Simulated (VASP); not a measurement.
Wanted: the native input for a VASP 6.6.1 run.

```
Task                   : electric field gradients
Functional             : PBE
Potentials or basis    : VASP PAW PBE potentials, release 64 (Si)
Cutoff                 : 520 eV
k mesh                 : 13 × 13 × 13
Occupations            : fermi-dirac, width 0.05 eV
Spin                   : no spin polarisation
Dipole correction      : no
Further INCAR settings : ALGO = Normal; EDIFF = 1e-08; NBANDS = 11
```

The structure of Si lies in POSCAR:

```
Si
1.0
    0.0000000000      2.7797586233      2.7797586233
    2.7797586233      0.0000000000      2.7797586233
    2.7797586233      2.7797586233      0.0000000000
Si
2
Direct
    0.0000000000      0.0000000000      0.0000000000
    0.2500000000      0.2500000000      0.2500000000
```

One way to write it, as run:

INCAR

```
PREC = Accurate
ENCUT = 520
EDIFF = 1E-8
ISMEAR = -1
SIGMA = 0.05
LREAL = False
LASPH = True
NELM = 80
ALGO = Normal
ISIF = 2
LWAVE = False
LCHARG = False
GGA = PE
LEFG = True
NBANDS = 11
```

KPOINTS

```
regular mesh
0
Gamma
  13 13 13
```

Potentials or basis: VASP PAW PBE potentials, release 64 (Si).

Run with:

```bash
$ cat potpaw_PBE.64/Si/POTCAR > POTCAR
$ mpirun -np 1 vasp_std > vasp.out
```

Results of the run:

```
Pressure                                : -3.9 GPa
Band gap on the k mesh                  : 0.71 eV (least direct gap 2.43 eV)
Largest electric field gradient by atom : zero within the noise of the run
```

Caveat: the cell stands under tension; an odd mesh through Γ misses points on the zone boundary, where band edges can lie.

It took 27 s on 1 thread of Intel(R) Xeon(R) Platinum 8488C (Sapphire Rapids), on a shared host, peak memory 0.17 GiB.
